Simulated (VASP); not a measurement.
A run of VASP 6.6.1:

Contents of INCAR:

```
SYSTEM = CaF3
  PREC = Accurate
  ENCUT = 520
  EDIFF = 1E-6
  ISMEAR = -1
  SIGMA = 0.1
  LREAL = .False.
  LASPH = .True.
  NELM = 60
  ALGO = Normal
  ISIF = 2
  LWAVE = .False.
  LCHARG = .False.
  NBANDS = 24
```

File KPOINTS:

```
Automatic mesh
0
Gamma
  9 9 9
  0 0 0
```

File POSCAR:

```
CaF3
1.0
   -1.8994070000      1.8994070000      3.2226830000
    1.8994070000     -1.8994070000      3.2226830000
    1.8994070000      1.8994070000     -3.2226830000
Ca F
1 3
Direct
    0.0000000000      0.0000000000      0.0000000000
    0.7500000000      0.2500000000      0.5000000000
    0.2631620027      0.7500000000      0.5131620027
    0.5000000000      0.5000000000      0.0000000000
```

Potentials or basis: VASP PAW LDA potentials, release 64 (Ca_sv, F).

Run with:

```sh
$ cat potpaw_LDA.64/Ca_sv/POTCAR potpaw_LDA.64/F/POTCAR > POTCAR
$ mpirun -np 1 vasp_std > vasp.out
```

Hardware: 1 thread of Intel(R) Xeon(R) 6975P-C (Granite Rapids), with other jobs on the host.

Question: How long does it take, and how much memory?

Answer: Wall time 120 s on 1 thread of Intel(R) Xeon(R) 6975P-C (Granite Rapids), on a shared host, peak memory 0.3 GiB. Counts: scf iterations 16, k points 205.
